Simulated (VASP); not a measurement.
Wanted: the native input for a VASP 6.6.1 run.

- Task: single point
- Functional: PBE
- Potentials or basis: VASP PAW PBE potentials, release 64 (Hf_pv, O)
- Cutoff: 520 eV
- k mesh: 6 × 6 × 4
- Occupations: gaussian, width 0.05 eV
- Spin: no spin polarisation
- Dipole correction: no
- Further INCAR settings: ALGO = Normal; EDIFF = 1e-07; NBANDS = 31

The structure of HfO2 lies in POSCAR:

```
HfO2
1.0
    3.6043047840      0.0000000000      0.0000000000
    0.0000000000      3.6043047840      0.0000000000
    0.0000000000      0.0000000000      5.2639672632
Hf O
2 4
Direct
    0.5000000000      0.5000000000      0.5000000000
    0.0000000000      0.0000000000      0.0000000000
    0.0000000000      0.4922511694      0.6980059699
    0.5000000000     -0.0077488306      0.8115017803
    0.5000000000     -0.0077488306      0.3115017803
    0.0000000000      0.4922511694      0.1980059699
```

This cell differs from its parent crystal: all O atoms moved +0.037 Å, as atom 3 towards its neighbour atom 2 (Hf) at 2.420 Å.

One way to write it, as run:

INCAR

```
SYSTEM = HfO2
ALGO = Normal
EDIFF = 1E-7
ENCUT = 520
GGA = PE
ISIF = 2
ISMEAR = 0
LASPH = .True.
LCHARG = .False.
LREAL = .False.
LWAVE = .False.
NBANDS = 31
NELM = 100
PREC = Accurate
SIGMA = 0.05
```

KPOINTS

```
k-points
0
Gamma
  6 6 4
  0 0 0
```

Potentials or basis: VASP PAW PBE potentials, release 64 (Hf_pv, O).

Run with:

```console
$ cat potpaw_PBE.64/Hf_pv/POTCAR potpaw_PBE.64/O/POTCAR > POTCAR
$ mpirun -np 1 vasp_std > vasp.out
```

Results of the run:

```yaml
Pressure: -3.0 GPa
Largest_force: 0.367 eV/Å
Band_gap_on_the_k_mesh: 4.65 eV (least direct gap 4.72 eV)
```

Caveat: the cell differs from its parent crystal (all O atoms moved +0.037 Å, as atom 3 towards its neighbour atom 2 (Hf) at 2.420 Å); spin-orbit coupling is left out, which moves the levels of the heavy elements.

Wall time 120 s on 1 thread of Intel(R) Xeon(R) Platinum 8259CL CPU @ 2.50GHz (Skylake/Cascade Lake), with other jobs on the host, peak memory 0.24 GiB.
